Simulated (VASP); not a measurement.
# MoS2 in VASP: single point with PBE

Aim: the single point of MoS2 with PBE.

Program: VASP 6.6.1. These are calculated values, not measurements. Logs are shortened: lines on timing, memory, paths and dates and some standing lists are left out, and cuts for length are marked.

### Step 1. The cell of the first run

The cell holds a slab with vacuum, 6 atoms: a = 3.174 Å, b = 3.174 Å, c = 43.380 Å, α = 90.00°, β = 90.00°, γ = 120.00°.

### Step 2. Single point, PBE

INCAR

```
SYSTEM = MoS2
PREC = Accurate
ENCUT = 400
EDIFF = 1E-6
ISMEAR = 0
SIGMA = 0.01
LREAL = .False.
LASPH = .True.
NELM = 120
ALGO = Normal
ISIF = 2
LWAVE = .False.
LCHARG = .False.
LDIPOL = .True.
IDIPOL = 3
DIPOL = 0.5 0.5 0.323
GGA = PE
NBANDS = 35
GGA_COMPAT = .False.
NELMDL = -8
```

KPOINTS

```
regular mesh
0
Gamma
  12 12 1
  0 0 0
```

POSCAR

```
MoS2
1.0
    3.1739773808      0.0000000000      0.0000000000
   -1.5869886904      2.7487450428      0.0000000000
    0.0000000000      0.0000000000     43.3800358432
Mo S
2 4
Direct
    0.3333333333      0.6666666667      0.2503467344
    0.3333333333      0.6666666667      0.3951114690
    0.6666666667      0.3333333333      0.2861791020
    0.6666666667      0.3333333333      0.2144889179
    0.0000000000      0.0000000000      0.4309692855
    0.0000000000      0.0000000000      0.3592791014
```

Potentials or basis: VASP PAW PBE potentials, release 64 (Mo_sv, S).

Started as:

```
$ cat potpaw_PBE.64/Mo_sv/POTCAR potpaw_PBE.64/S/POTCAR > POTCAR
$ mpirun -np 1 vasp_std > vasp.out
```

OUTCAR:

```text
SYSTEM = MoS2
   PREC = Accurate
   ENCUT = 400
   EDIFF = 1E-6
   ISMEAR = 0
   LREAL = .False.
   LASPH = .True.
   NELM = 120
   ISIF = 2
   GGA = PE
   NELMDL = -8

 ion  position               nearest neighbor table
   1  0.333  0.667  0.250-   3 2.40   3 2.40   3 2.40   4 2.40   4 2.40   4 2.40
   2  0.333  0.667  0.395-   6 2.40   6 2.40   6 2.40   5 2.40   5 2.40   5 2.40
   3  0.667  0.333  0.286-   1 2.40   1 2.40   1 2.40
   4  0.667  0.333  0.214-   1 2.40   1 2.40   1 2.40
   5  0.000  0.000  0.431-   2 2.40   2 2.40   2 2.40
   6  0.000  0.000  0.359-   2 2.40   2 2.40   2 2.40

  LATTYP: Found a hexagonal cell.
 ALAT       =     3.1739773808
 C/A-ratio  =    13.6674054786

  Lattice vectors:

 A1 = (   3.1739773808,   0.0000000000,   0.0000000000)
 A2 = (  -1.5869886904,   2.7487450428,   0.0000000000)
 A3 = (   0.0000000000,   0.0000000000,  43.3800358432)

Analysis of symmetry for initial positions (statically):
=====================================================================
 Subroutine PRICEL returns:
 Original cell was already a primitive cell.

 Routine SETGRP: Setting up the symmetry group for a
 hexagonal supercell.

 Subroutine GETGRP returns: Found 12 space group operations
 (whereof  6 operations were pure point group operations)
 out of a pool of 24 trial point group operations.

The static configuration has the point symmetry C_3v.
 The point group associated with its full space group is D_3d.

Analysis of symmetry for dynamics (positions and initial velocities):
=====================================================================
 Subroutine PRICEL returns:
 Original cell was already a primitive cell.

 Routine SETGRP: Setting up the symmetry group for a
 hexagonal supercell.

 Subroutine GETGRP returns: Found 12 space group operations
 (whereof  6 operations were pure point group operations)
 out of a pool of 24 trial point group operations.

The dynamic configuration has the point symmetry C_3v.
 The point group associated with its full space group is D_3d.

 Subroutine INISYM returns: Found 12 space group operations
 (whereof  6 operations are pure point group operations),
 and found     1 'primitive' translations

----------------------------------------------------------------------------------------

                                     Primitive cell

  volume of cell :     378.4672

  direct lattice vectors                    reciprocal lattice vectors
     3.173977381  0.000000000  0.000000000     0.315062107  0.181901192  0.000000000
    -1.586988690  2.748745043  0.000000000     0.000000000  0.363802384  0.000000000
     0.000000000  0.000000000 43.380035843     0.000000000  0.000000000  0.023052079

  length of vectors
     3.173977381  3.173977381 43.380035843     0.363802384  0.363802384  0.023052079

  position of ions in fractional coordinates (direct lattice)
     0.333333333  0.666666667  0.250346734
     0.333333333  0.666666667  0.395111469
     0.666666667  0.333333333  0.286179102
     0.666666667  0.333333333  0.214488918
     0.000000000  0.000000000  0.430969285
     0.000000000  0.000000000  0.359279101

  ion indices of the primitive-cell ions
   primitive index   ion index
                 1           1
                 2           2
                 3           3
                 4           4
                 5           5
                 6           6

----------------------------------------------------------------------------------------

 KPOINTS: regular mesh

Automatic generation of k-mesh.
 Grid dimensions read from file:
 generate k-points for:   12   12    1

 Generating k-lattice:

  Cartesian coordinates                     Fractional coordinates (reciprocal lattice)
     0.026255176  0.015158433  0.000000000     0.083333333  0.000000000  0.000000000
     0.000000000  0.030316865  0.000000000     0.000000000  0.083333333  0.000000000
     0.000000000  0.000000000  0.023052079     0.000000000  0.000000000  1.000000000

  Length of vectors
     0.030316865  0.030316865  0.023052079

  Shift w.r.t. Gamma in fractional coordinates (k-lattice)
     0.000000000  0.000000000  0.000000000

 Subroutine IBZKPT returns following result:
 ===========================================

 Found     19 irreducible k-points:

 Following reciprocal coordinates:
            Coordinates               Weight
  0.000000  0.000000  0.000000      1.000000
  0.083333 -0.000000  0.000000      6.000000
  0.166667  0.000000  0.000000      6.000000
  0.250000 -0.000000  0.000000      6.000000
  0.333333  0.000000  0.000000      6.000000
  0.416667  0.000000  0.000000      6.000000
[... 11 lines left out ...]
  0.333333  0.250000  0.000000     12.000000
  0.333333  0.333333  0.000000      2.000000
   k-points           NKPTS =     19   k-points in BZ     NKDIM =     19   number of bands    NBANDS=     35
   number of dos      NEDOS =    301   number of ions     NIONS =      6
   total plane-waves  NPLWV = 165888
   dimension x,y,z NGX =    24 NGY =   24 NGZ =  288
   dimension x,y,z NGXF=    48 NGYF=   48 NGZF=  576
   ions per type =               2   4
   NGX,Y,Z   is equivalent  to a cutoff of  12.57, 12.57, 11.04 a.u.
   NGXF,Y,Z  is equivalent  to a cutoff of  25.14, 25.14, 22.07 a.u.
 SYSTEM =  MoS2
   PREC   = accura    normal or accurate (medium, high low for compatibility)
   ISTART =      0    job   : 0-new  1-cont  2-samecut
   ICHARG =      2    charge: 1-file 2-atom 10-const
   ISPIN  =      1    spin polarized calculation?
   LNONCOLLINEAR =      F non collinear calculations
   LSORBIT =      F    spin-orbit coupling
   LASPH  =      T    aspherical Exc in radial PAW
   ENCUT  =  400.0 eV  29.40 Ry    5.42 a.u.   5.18  5.18 70.74*2*pi/ulx,y,z
   NELM   =    120;   NELMIN=  2; NELMDL= -8     # of ELM steps
   EDIFF  = 0.1E-05   stopping-criterion for ELM
   LREAL  =      F    real-space projection
   EDIFFG = 0.1E-04   stopping-criterion for IOM
   NSW    =      0    number of steps for IOM
   IBRION =     -1    ionic relax: 0-MD 1-quasi-New 2-CG
   NFREE  =      0    steps in history (QN), initial steepest desc. (CG)
   ISIF   =      2    stress and relaxation
   ISYM   =      2    0-nonsym 1-usesym 2-fastsym
   POTIM  = 0.5000    time-step for ionic-motion
   TEBEG  =    0.0;   TEEND  =   0.0 temperature during run
   PSTRESS=    0.0 pullay stress
   NELECT =      52.0000    total number of electrons
   NUPDOWN=      -1.0000    fix difference up-down
   EMIN   =  10.00;   EMAX   =-10.00  energy-range for DOS
   EFERMI =   0.00;   METHOD = LEGACY
   ISMEAR =     0;   SIGMA  =   0.01  broadening in eV -4-tet -1-fermi 0-gaus
   EFERMI_NEDOS =   21; number of points for ismear=-14 and -15
   IALGO  =     38    algorithm
   IMIX   =      4    mixing-type and parameters
     AMIX     =   0.40;   BMIX     =  1.00
     AMIX_MAG =   1.60;   BMIX_MAG =  1.00
  volume/ion in A,a.u.               =      63.08       425.67
  Fermi-wavevector in a.u.,A,eV,Ry     =   0.844760  1.596364  9.709376  0.713619
  Thomas-Fermi vector in A             =   1.959839
   LORBIT       =      0    0 simple, 1 ext, 2 COOP (PROOUT), +10 PAW based schemes
   GGA     = PE    functional components
   LHFCALC =     F    Hartree Fock is set to
   AEXX    =    0.0000 exact exchange contribution
   IVDW    =     0    specifies the selected vdW correction
   LEPSILON=     F    determine dielectric tensor
   LRPA    =     F    only Hartree local field effects (RPA)
 non-spin polarized calculation
 Gauss-broadening in eV      SIGMA  =   0.01
  energy-cutoff  :      400.00
  volume of cell :      378.47
 maximum number of plane-waves:      6915
 NGX is ok and might be reduce to    24
   NGX = 11   NGY = 11   NGZ =141

 dipolmoment           0.000000      0.000000     -0.000002 electrons x Angstroem

 number of electron      51.9999998 magnetization

 dipolmoment           0.000000      0.000000      0.000000 electrons x Angstroem

 Free energy of the ion-electron system (eV)
  ---------------------------------------------------
  ext. energy  EPLUGINS =         0.00000000
  ---------------------------------------------------
  free energy    TOTEN  =       -43.65371251 eV

  energy without entropy =      -43.65371251  energy(sigma->0) =      -43.65371251

 E-fermi :  -1.6944     XC(G=0):  -3.3339

 val. band max:       -1.8824201821   @ k =   0.0000   0.0000   0.0000
 cond. band min:      -0.6353553090   @ k =   0.3333   0.3333   0.0000
 fundamental gap:      1.2470648731
 Fermi energy:        -1.6944268670

 k-point     1 :       0.0000    0.0000    0.0000
  band No.  band energies     occupation
      1     -63.1559      2.00000
      2     -63.1559      2.00000
      3     -37.3088      2.00000
      4     -37.3085      2.00000
      5     -37.0947      2.00000
      6     -37.0947      2.00000
[... 27 lines left out ...]
     34       0.7604      0.00000
     35       3.1749      0.00000

 k-point     2 :       0.0833   -0.0000    0.0000
  band No.  band energies     occupation
      1     -63.1533      2.00000
      2     -63.1533      2.00000
      3     -37.3035      2.00000
      4     -37.3032      2.00000
      5     -37.1209      2.00000
      6     -37.1208      2.00000
[... 27 lines left out ...]
     34       0.7003      0.00000
     35       3.3430      0.00000

 k-point     3 :       0.1667    0.0000    0.0000
  band No.  band energies     occupation
      1     -63.1462      2.00000
      2     -63.1462      2.00000
      3     -37.2893      2.00000
      4     -37.2892      2.00000
      5     -37.1925      2.00000
      6     -37.1924      2.00000
[... 27 lines left out ...]
     34       1.1157      0.00000
     35       3.7490      0.00000

 k-point     4 :       0.2500   -0.0000    0.0000
  band No.  band energies     occupation
      1     -63.1365      2.00000
      2     -63.1364      2.00000
      3     -37.2893      2.00000
      4     -37.2892      2.00000
      5     -37.2699      2.00000
      6     -37.2699      2.00000
[... 27 lines left out ...]
     34       1.5627      0.00000
     35       4.3568      0.00000

 k-point     5 :       0.3333    0.0000    0.0000
  band No.  band energies     occupation
      1     -63.1267      2.00000
      2     -63.1267      2.00000
      3     -37.3845      2.00000
      4     -37.3844      2.00000
      5     -37.2505      2.00000
      6     -37.2504      2.00000
[... 448 lines left out ...]
 k-point    17 :       0.2500    0.2500    0.0000
  band No.  band energies     occupation
      1     -63.1169      2.00000
      2     -63.1169      2.00000
      3     -37.4078      2.00000
      4     -37.4077      2.00000
      5     -37.2564      2.00000
      6     -37.2564      2.00000
[... 27 lines left out ...]
     34       2.3555      0.00000
     35       5.1985      0.00000

 k-point    18 :       0.3333    0.2500    0.0000
  band No.  band energies     occupation
      1     -63.1133      2.00000
      2     -63.1133      2.00000
      3     -37.4125      2.00000
      4     -37.4124      2.00000
      5     -37.2946      2.00000
      6     -37.2946      2.00000
[... 27 lines left out ...]
     34       2.5257      0.00000
     35       4.4847      0.00000

 k-point    19 :       0.3333    0.3333    0.0000
  band No.  band energies     occupation
      1     -63.1120      2.00000
      2     -63.1120      2.00000
      3     -37.3838      2.00000
      4     -37.3838      2.00000
      5     -37.3391      2.00000
      6     -37.3391      2.00000
[... 27 lines left out ...]
     34       2.6370      0.00000
     35       4.7340      0.00000

------------------------ aborting loop because EDIFF is reached ----------------------------------------

 vacuum level on the upper side and lower side of the slab       (xc-potential included)        -0.152        -0.152

  FORCE on cell =-STRESS in cart. coord.  units (eV):
  Direction    XX          YY          ZZ          XY          YZ          ZX
  --------------------------------------------------------------------------------------
  -------------------------------------------------------------------------------------
  Total        0.9766818      0.9766818      1.4697277      0.0000000      0.0000000     -0.0000000
  in kB        4.1346188      4.1346188      6.2218460      0.0000000      0.0000000     -0.0000000
  external PRESSURE =       4.8303612 kB  Pullay stress =       0.0000000 kB

 VOLUME and BASIS-vectors are now :
 -----------------------------------------------------------------------------
  energy-cutoff  :      400.00
  volume of cell :      378.47
      direct lattice vectors                 reciprocal lattice vectors
     3.173977381  0.000000000  0.000000000     0.315062107  0.181901192  0.000000000
    -1.586988690  2.748745043  0.000000000     0.000000000  0.363802384  0.000000000
     0.000000000  0.000000000 43.380035843     0.000000000  0.000000000  0.023052079

 POSITION                                       TOTAL-FORCE (eV/Angst)
 -----------------------------------------------------------------------------------
     -0.00000      1.83250     10.86005         0.000000     -0.000000     -0.024422
     -0.00000      1.83250     17.13995        -0.000000      0.000000      0.024422
      1.58699      0.91625     12.41446         0.000000     -0.000000      0.103020
      1.58699      0.91625      9.30454         0.000000      0.000000     -0.201268
      0.00000      0.00000     18.69546        -0.000000      0.000000      0.201268
      0.00000      0.00000     15.58554        -0.000000      0.000000     -0.103020
 -----------------------------------------------------------------------------------
    total drift:                                0.000000     -0.000000     -0.000064

  FREE ENERGIE OF THE ION-ELECTRON SYSTEM (eV)
  ---------------------------------------------------
  free  energy   TOTEN  =       -43.6537125134 eV

  energy  without entropy=      -43.6537125134  energy(sigma->0) =      -43.65371251

 vacuum level on the upper side and lower side of the slab         3.489         3.489
```

It took 5.3 min on 1 thread of Intel Xeon 8481C, shared host; peak memory 0.45 GiB.

What came out:

* Free energy: -43.6537 eV
* Largest force: 0.201 eV/Å
* Band gap on the k mesh: 1.25 eV (least direct gap 1.69 eV)

Forces in eV/Å, atoms in the order of the input:
```
Mo   0.000  0.000 -0.024
Mo   0.000  0.000  0.024
S    0.000  0.000  0.103
S    0.000  0.000 -0.201
S    0.000  0.000  0.201
S    0.000  0.000 -0.103
```

Levels at points of the mesh, in eV from the valence-band top:
```
           k point  band 23  band 24  band 25  band 26  band 27  band 28  band 29  band 30
(0.00, 0.00, 0.00)    -1.95    -1.75    -0.60     0.00     2.32     2.32     2.38     2.38
(0.50, 0.00, 0.00)    -1.45    -1.38    -1.14    -0.97     1.83     1.85     2.36     2.36
```
